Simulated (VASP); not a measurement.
# HfTi2Si2 (P4/mmm) in VASP: notebook

Runs on HfTi2Si2. Level: PBE. Tasks: single point, relaxation of cell and atoms.

All numbers are computed with VASP 6.6.1; they aren't measurements. Logs are shortened: lines on timing, memory, paths and dates and some standing lists are left out, and cuts for length are marked.

**1. The cell of the first run**

It takes space group P4/mmm (No. 123, tetragonal). Conventional cell: a = 4.472 Å, b = 4.472 Å, c = 4.122 Å, α = 90.00°, β = 90.00°, γ = 90.00°. Within 2.7 Å of Hf (site symmetry 4/mmm) lie 2 Si at 2.06 Å and 4 Ti at 2.24 Å. Ti (site symmetry mmm) has 2 Hf at 2.24 Å and 6 Si at 2.24 to 3.04 Å and 4 Ti at 3.16 Å within 3.2 Å. Within 3.0 Å of Si (site symmetry 4/mmm) lie 4 Ti at 2.24 Å. Si (site symmetry 4/mmm) has 2 Hf at 2.06 Å within 2.7 Å.

The cell was generated, and may not be a known phase.

**2. Single point, PBE**

File INCAR:

```
SYSTEM = HfTi2Si2
ALGO     = Normal         ! electronic algorithm
EDIFF    = 1E-6           ! SCF threshold, eV
ENCUT    = 520            ! plane-wave cutoff, eV
GGA      = PE             ! functional
ISIF     = 2              ! what is computed and relaxed
ISMEAR   = 0              ! smearing method
LASPH    = .TRUE.         ! aspherical terms in the spheres
LCHARG   = .TRUE.         ! write CHGCAR
LELF     = .TRUE.         ! ELF
LREAL    = .FALSE.        ! projectors in reciprocal space
LVHAR    = .TRUE.       
LWAVE    = .FALSE.        ! write WAVECAR
NBANDS   = 29             ! bands
NELM     = 60             ! most SCF steps
PREC     = Accurate       ! precision mode
SIGMA    = 0.1            ! smearing width, eV
```

File KPOINTS:

```
k-points
0
G
  4 4 4
  0 0 0
```

File POSCAR:

```
HfTi2Si2
1.0
    4.4716843700      0.0000000000      0.0000000000
    0.0000000000      4.4716843700      0.0000000000
    0.0000000000      0.0000000000      4.1222248500
Hf Ti Si
1 2 2
Direct
    0.0000000000      0.0000000000      0.0000000000
    0.0000000000      0.5000000000      0.0000000000
    0.5000000000      0.0000000000      0.0000000000
    0.5000000000      0.5000000000      0.0000000000
    0.0000000000      0.0000000000      0.5000000000
```

Potentials or basis: VASP PAW PBE potentials, release 64 (Hf_pv, Ti_sv, Si).

Launch:

```bash
$ cat potpaw_PBE.64/Hf_pv/POTCAR potpaw_PBE.64/Ti_sv/POTCAR potpaw_PBE.64/Si/POTCAR > POTCAR
$ mpirun -np 1 vasp_std > vasp.out
```

OUTCAR:

```text
SYSTEM = HfTi2Si2
   EDIFF = 1E-6
   ENCUT = 520
   GGA = PE
   ISIF = 2
   ISMEAR = 0
   LASPH = .TRUE.
   LREAL = .FALSE.
   NELM = 60
   PREC = Accurate

 ion  position               nearest neighbor table
   1  0.000  0.000  0.000-   5 2.06   5 2.06   2 2.24   3 2.24   2 2.24   3 2.24   4 3.16   4 3.16
                             4 3.16   4 3.16
   2  0.000  0.500  0.000-   1 2.24   4 2.24   1 2.24   4 2.24
   3  0.500  0.000  0.000-   1 2.24   4 2.24   4 2.24   1 2.24
   4  0.500  0.500  0.000-   2 2.24   3 2.24   3 2.24   2 2.24   1 3.16   1 3.16   1 3.16   1 3.16

   5  0.000  0.000  0.500-   1 2.06   1 2.06

  LATTYP: Found a simple tetragonal cell.
 ALAT       =     4.4716843700
 C/A-ratio  =     0.9218505845

  Lattice vectors:

 A1 = (   4.4716843700,   0.0000000000,   0.0000000000)
 A2 = (   0.0000000000,   4.4716843700,   0.0000000000)
 A3 = (   0.0000000000,   0.0000000000,   4.1222248500)

Analysis of symmetry for initial positions (statically):
=====================================================================
 Subroutine PRICEL returns:
 Original cell was already a primitive cell.

 Routine SETGRP: Setting up the symmetry group for a
 simple tetragonal supercell.

 Subroutine GETGRP returns: Found 16 space group operations
 (whereof 16 operations were pure point group operations)
 out of a pool of 16 trial point group operations.

The static configuration has the point symmetry D_4h.

Analysis of symmetry for dynamics (positions and initial velocities):
=====================================================================
 Subroutine PRICEL returns:
 Original cell was already a primitive cell.

 Routine SETGRP: Setting up the symmetry group for a
 simple tetragonal supercell.

 Subroutine GETGRP returns: Found 16 space group operations
 (whereof 16 operations were pure point group operations)
 out of a pool of 16 trial point group operations.

The dynamic configuration has the point symmetry D_4h.

 Subroutine INISYM returns: Found 16 space group operations
 (whereof 16 operations are pure point group operations),
 and found     1 'primitive' translations

----------------------------------------------------------------------------------------
[... 89 lines left out ...]
   LASPH  =      T    aspherical Exc in radial PAW
   ENCUT  =  520.0 eV  38.22 Ry    6.18 a.u.   8.31  8.31  7.66*2*pi/ulx,y,z
   NELM   =     60;   NELMIN=  2; NELMDL= -5     # of ELM steps
   EDIFF  = 0.1E-05   stopping-criterion for ELM
   LREAL  =      F    real-space projection
   EDIFFG = 0.1E-04   stopping-criterion for IOM
   NSW    =      0    number of steps for IOM
   IBRION =     -1    ionic relax: 0-MD 1-quasi-New 2-CG
   NFREE  =      0    steps in history (QN), initial steepest desc. (CG)
   ISIF   =      2    stress and relaxation
   ISYM   =      2    0-nonsym 1-usesym 2-fastsym
   POTIM  = 0.5000    time-step for ionic-motion
   TEBEG  =    0.0;   TEEND  =   0.0 temperature during run
   PSTRESS=    0.0 pullay stress
   NELECT =      42.0000    total number of electrons
   NUPDOWN=      -1.0000    fix difference up-down
   EMIN   =  10.00;   EMAX   =-10.00  energy-range for DOS
   EFERMI =   0.00;   METHOD = LEGACY
   ISMEAR =     0;   SIGMA  =   0.10  broadening in eV -4-tet -1-fermi 0-gaus
   EFERMI_NEDOS =   21; number of points for ismear=-14 and -15
   IALGO  =     38    algorithm
   IMIX   =      4    mixing-type and parameters
     AMIX     =   0.40;   BMIX     =  1.00
     AMIX_MAG =   1.60;   BMIX_MAG =  1.00
  volume/ion in A,a.u.               =      16.49       111.25
  Fermi-wavevector in a.u.,A,eV,Ry     =   1.307575  2.470958 23.262593  1.709752
  Thomas-Fermi vector in A             =   2.438300
   LORBIT       =      0    0 simple, 1 ext, 2 COOP (PROOUT), +10 PAW based schemes
   GGA     = PE    functional components
   LHFCALC =     F    Hartree Fock is set to
   AEXX    =    0.0000 exact exchange contribution
   IVDW    =     0    specifies the selected vdW correction
   LEPSILON=     F    determine dielectric tensor
   LRPA    =     F    only Hartree local field effects (RPA)
 non-spin polarized calculation
 Gauss-broadening in eV      SIGMA  =   0.10
  energy-cutoff  :      520.00
  volume of cell :       82.43
 maximum number of plane-waves:      2240
 NGX is ok and might be reduce to    36

 number of electron      41.9999993 magnetization

 Free energy of the ion-electron system (eV)
  ---------------------------------------------------
  ext. energy  EPLUGINS =         0.00000000
  ---------------------------------------------------
  free energy    TOTEN  =       -24.72536847 eV

  energy without entropy =      -24.70464538  energy(sigma->0) =      -24.71500692

 E-fermi :   7.6876     XC(G=0): -10.9977

 val. band max:        7.6626770929   @ k =   0.5000   0.2500   0.0000
 cond. band min:       7.7178288707   @ k =   0.5000   0.2500   0.2500
 fundamental gap:      0.0551517779
 Fermi energy:         7.6875941711

 k-point     1 :       0.0000    0.0000    0.0000
  band No.  band energies     occupation
      1     -48.7651      2.00000
      2     -48.7467      2.00000
      3     -26.1857      2.00000
      4     -26.1857      2.00000
      5     -25.2519      2.00000
      6     -25.1494      2.00000
[... 565 lines left out ...]
     28      10.2579      0.00000
     29      11.5456      0.00000

------------------------ aborting loop because EDIFF is reached ----------------------------------------

  FORCE on cell =-STRESS in cart. coord.  units (eV):
  Direction    XX          YY          ZZ          XY          YZ          ZX
  --------------------------------------------------------------------------------------
  -------------------------------------------------------------------------------------
  Total       31.2641358     31.2641358     36.6948124      0.0000000      0.0000000     -0.0000000
  in kB      607.6913440    607.6913440    713.2492002      0.0000000      0.0000000     -0.0000000
  external PRESSURE =     642.8772961 kB  Pullay stress =       0.0000000 kB

 VOLUME and BASIS-vectors are now :
 -----------------------------------------------------------------------------
  energy-cutoff  :      520.00
  volume of cell :       82.43
      direct lattice vectors                 reciprocal lattice vectors
     4.471684370  0.000000000  0.000000000     0.223629379  0.000000000  0.000000000
     0.000000000  4.471684370  0.000000000     0.000000000  0.223629379  0.000000000
     0.000000000  0.000000000  4.122224850     0.000000000  0.000000000  0.242587446

 POSITION                                       TOTAL-FORCE (eV/Angst)
 -----------------------------------------------------------------------------------
      0.00000      0.00000      0.00000         0.000000      0.000000      0.000000
      0.00000      2.23584      0.00000         0.000000      0.000000      0.000000
      2.23584      0.00000      0.00000         0.000000      0.000000      0.000000
      2.23584      2.23584      0.00000         0.000000      0.000000      0.000000
      0.00000      0.00000      2.06111         0.000000      0.000000      0.000000
 -----------------------------------------------------------------------------------
    total drift:                                0.000000     -0.000000     -0.000000

  FREE ENERGIE OF THE ION-ELECTRON SYSTEM (eV)
  ---------------------------------------------------
  free  energy   TOTEN  =       -24.7253684692 eV

  energy  without entropy=      -24.7046453796  energy(sigma->0) =      -24.71500692
```

Run time: 21 s. Hardware: 1 thread of Intel Xeon 6975P-C (Granite Rapids), shared host; peak memory 0.21 GiB.

What came out:

```
Free energy            : -24.7254 eV
Pressure               : 64.3 GPa
Band gap on the k mesh : zero (bands 21 and 22 overlap by 1.58 eV)
```

Stress tensor (GPa, compression positive):
```
60.77  0.00  0.00
 0.00 60.77  0.00
 0.00  0.00 71.32
```

Levels at points of the mesh, in eV from the Fermi level:
| k point | band 19 | band 20 | band 21 | band 22 | band 23 | band 24 |
| --- | --- | --- | --- | --- | --- | --- |
| (0.00, 0.00, 0.00) | -1.61 | -1.61 | -0.15 | 0.30 | 0.30 | 1.08 |
| (0.50, 0.00, 0.00) | -1.91 | -1.24 | -0.04 | 0.52 | 0.55 | 1.25 |
| (0.50, 0.50, 0.00) | -0.52 | -0.34 | -0.34 | 1.25 | 1.41 | 1.46 |
| (0.00, 0.00, 0.50) | -1.87 | -0.62 | -0.06 | -0.06 | 0.73 | 0.73 |
| (0.50, 0.00, 0.50) | -1.87 | -0.41 | -0.31 | -0.13 | 1.21 | 1.37 |
| (0.50, 0.50, 0.50) | -3.45 | 1.08 | 1.21 | 1.21 | 1.57 | 1.59 |

Caveat: the k points lie up to 0.38 Å⁻¹ apart, too coarse for converged energies and pressures of a metal; spin-orbit coupling is left out, which moves the levels of the heavy elements.

**3. Single point, PBE**

This run uses another cell than the first one, of 26.35 Å³/atom.

File INCAR:

```
SYSTEM = HfTi2Si2
PREC = Accurate
ENCUT = 520
EDIFF = 1E-6
ISMEAR = 0
SIGMA = 0.1
LREAL = .FALSE.
LASPH = .TRUE.
NELM = 80
ALGO = Fast
ISIF = 2
LWAVE = .FALSE.
LCHARG = .FALSE.
GGA = PE
NBANDS = 29
```

File KPOINTS:

```
Automatic mesh
0
G
  4 4 4
  0 0 0
```

Edit POSCAR of step 2 so:

```diff
@@ -2,5 +2,5 @@
 1.0
-    4.4716843700      0.0000000000      0.0000000000
-    0.0000000000      4.4716843700      0.0000000000
-    0.0000000000      0.0000000000      4.1222248500
+    5.0984330855      0.0000000000      0.0000000000
+    0.0000000000      5.0984330855      0.0000000000
+    0.0000000000      0.0000000000      5.0690865274
 Hf Ti Si
```

Potentials or basis: VASP PAW PBE potentials, release 64 (Hf_pv, Ti_sv, Si).

Launch:

```bash
$ cat potpaw_PBE.64/Hf_pv/POTCAR potpaw_PBE.64/Ti_sv/POTCAR potpaw_PBE.64/Si/POTCAR > POTCAR
$ mpirun -np 1 vasp_std > vasp.out
```

Wall time 2.1 min (1 thread of Intel Xeon 6975P-C (Granite Rapids), shared host); peak memory 0.28 GiB.

Results (log left out):

- Free energy: -31.8730 eV
- Pressure: 0.0 GPa
- Band gap on the k mesh: zero (bands 21 and 22 overlap by 0.97 eV)

Stress tensor (GPa, compression positive):
```
-0.04  0.00  0.00
 0.00 -0.04  0.00
 0.00  0.00  0.05
```

Levels at points of the mesh, in eV from the Fermi level:
```csv
k point,band 17,band 18,band 19,band 20,band 21,band 22,band 23,band 24,band 25,band 26
"(0.00, 0.00, 0.00)",-1.27,-1.27,-1.17,-1.17,-0.96,0.63,0.71,0.89,0.89,1.15
"(0.50, 0.00, 0.00)",-1.38,-1.17,-0.98,-0.81,-0.58,0.61,0.76,0.91,1.18,1.50
"(0.50, 0.50, 0.00)",-1.06,-0.94,-0.94,0.10,0.53,0.53,0.71,0.71,1.04,1.29
"(0.00, 0.00, 0.50)",-2.13,-1.50,-1.49,-0.74,-0.74,-0.44,0.80,0.80,1.04,1.42
"(0.50, 0.00, 0.50)",-2.04,-1.93,-1.32,-0.01,0.23,0.45,0.69,0.80,1.02,1.44
"(0.50, 0.50, 0.50)",-1.83,-1.83,-1.73,0.49,0.50,0.50,0.69,0.97,1.04,1.04
```

Caveat: spin-orbit coupling is left out, which moves the levels of the heavy elements.

**4. Relaxation of cell and atoms, PBE**

File INCAR:

```
  PREC = Accurate
  ENCUT = 600
  EDIFF = 1E-7
  ISMEAR = 0
  SIGMA = 0.1
  LREAL = F
  LASPH = T
  NELM = 80
  ALGO = Normal
  ISIF = 3
  LWAVE = F
  LCHARG = F
  GGA = PE
  IBRION = 2
  NSW = 90
  EDIFFG = -0.04
```

File KPOINTS:

```
regular mesh
0
Gamma
  4 4 4
```

Edit POSCAR of step 3 so:

```diff
@@ -2,5 +2,5 @@
 1.0
-    5.0984330855      0.0000000000      0.0000000000
-    0.0000000000      5.0984330855      0.0000000000
-    0.0000000000      0.0000000000      5.0690865274
+    4.4716843700      0.0000000000      0.0000000000
+    0.0000000000      4.4716843700      0.0000000000
+    0.0000000000      0.0000000000      4.1222248500
 Hf Ti Si
```

Launch:

```bash
$ cat potpaw_PBE.64/Hf_pv/POTCAR potpaw_PBE.64/Ti_sv/POTCAR potpaw_PBE.64/Si/POTCAR > POTCAR
$ mpirun -np 1 vasp_std > vasp.out
```

Wall time 2.3 min (1 thread of Intel Xeon 6975P-C (Granite Rapids), shared host); peak memory 0.24 GiB.

The run converged. Its results:

```
Free energy                           : -31.8552 eV
Relaxed volume                        : 26.36 Å³/atom
Relaxed cell                          : a = 5.099 Å, b = 5.099 Å, c = 5.069 Å, α = 90.00°, β = 90.00°, γ = 90.00°
Space group after relaxing (to 0.1 Å) : P4/mmm (No. 123)
Energy gained by relaxing             : 1426.0 meV/atom
Ionic steps                           : 6
Pressure after relaxing               : -0.1 GPa
Band gap on the k mesh                : zero (bands 21 and 22 overlap by 0.97 eV)
```

Step by step:
```tsv
step	energy change (eV)	largest force (eV/Å)	pressure (GPa)	volume (Å³)
1	0.0000	0.0000	64.31	82.43
2	-4.5098	0.0000	-10.35	189.14
3	-6.9963	0.0000	-0.73	132.78
4	-6.9977	0.0000	-0.23	131.61
5	-7.1182	0.0000	0.12	131.83
6	-7.1298	0.0000	-0.06	131.81
```

Final structure:
```
Hf Ti Si
1.0
     5.09946    0.00000    0.00000
     0.00000    5.09946    0.00000
     0.00000    0.00000    5.06880
Hf Ti Si
1 2 2
Direct
  0.00000 0.00000 0.00000
  0.00000 0.50000 0.00000
  0.50000 0.00000 0.00000
  0.50000 0.50000 0.00000
  0.00000 0.00000 0.50000
```

Levels at points of the mesh, in eV from the Fermi level:
```csv
k point,band 18,band 19,band 20,band 21,band 22,band 23,band 24,band 25
"(0.00, 0.00, 0.00)",-1.27,-1.17,-1.17,-0.96,0.63,0.71,0.89,1.50
"(0.50, 0.00, 0.00)",-1.17,-0.98,-0.81,-0.58,0.61,0.76,0.90,1.18
"(0.50, 0.50, 0.00)",-0.94,-0.94,0.10,0.53,0.53,0.71,0.71,1.04
"(0.00, 0.00, 0.50)",-1.50,-1.49,-0.74,-0.74,-0.44,0.80,0.80,1.04
"(0.50, 0.00, 0.50)",-1.93,-1.32,-0.01,0.23,0.45,0.69,0.80,1.02
"(0.50, 0.50, 0.50)",-1.83,-1.73,0.49,0.50,0.50,0.69,0.96,1.04
```

Caveat: the k points lie up to 0.31 Å⁻¹ apart in the final cell, too coarse for converged energies and pressures of a metal; the volume moved by over 15 % at a fixed basis, so the end points are rough; spin-orbit coupling is left out, which moves the levels of the heavy elements.

**5. Summary**

| task | cell | cutoff (eV) | gap on the mesh (eV) | pressure (GPa) |
| --- | --- | --- | --- | --- |
| single point | a = 4.472, b = 4.472, c = 4.122 Å, 5 atoms | 520 | none | 64.3 |
| single point | a = 5.098, b = 5.098, c = 5.069 Å, 5 atoms | 520 | none | 0.0 |
| relaxation of cell and atoms | relaxed from a = 4.472, b = 4.472, c = 4.122 Å, 5 atoms | 600 | none | -0.1 |

Alike in all rows: level PBE; potentials or basis VASP PAW PBE potentials, release 64 (Hf_pv, Ti_sv, Si); no spin polarisation; k mesh 4 × 4 × 4; smearing gaussian 0.1 eV.

Caveats: some runs use coarse meshes; spin-orbit coupling is left out, which moves the levels of the heavy elements; the volume moved by over 15 % at a fixed basis, so the end points are rough (at least some runs).

Total energies depend on the potentials used, so only differences within one code and one set of settings carry meaning.

The gap in the log of VASP goes by the Fermi energy; the results here count the filled bands.